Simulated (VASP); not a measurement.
Input of a VASP 6.6.1 run:

The input INCAR:

```
SYSTEM = Na2S
ALGO = Normal
EDIFF = 1E-6
ENCUT = 500
GGA = PE
GGA_COMPAT = .False.
ISIF = 2
ISMEAR = 0
LASPH = .True.
LCHARG = .False.
LREAL = .False.
LWAVE = .False.
NBANDS = 17
NELM = 120
PREC = Accurate
SIGMA = 0.05
```

Contents of KPOINTS:

```
k-points
0
Gamma
  6 6 6
  0 0 0
```

The input POSCAR:

```
Na2S
1.0
    0.0000000000      3.1324800000      3.3935200000
    3.1324800000      0.0000000000      3.3935200000
    3.1324800000      3.1324800000      0.0000000000
Na S
2 1
Direct
    0.2500000000      0.2500000000      0.2500000000
    0.7500000000      0.7500000000      0.7500000000
    0.0000000000      0.0000000000      0.0000000000
```

Potentials or basis: VASP PAW PBE potentials, release 64 (Na_pv, S).

Launch:

```console
$ cat potpaw_PBE.64/Na_pv/POTCAR potpaw_PBE.64/S/POTCAR > POTCAR
$ mpirun -np 1 vasp_std > vasp.out
```

(1) What does it give for the pressure?

(2) Estimate the band gap on the k mesh.

Results:

(1) 1.9 GPa.

(2) 2.57 eV.

Caveat: the cell differs from its parent crystal (strain -0.040 along x and y, +0.040 along z).

The PBE single point behind this (3 atoms in its input) needed 28 s (wall time) on one MPI rank of Intel Xeon 8259CL. The host was shared, so the time is rough.
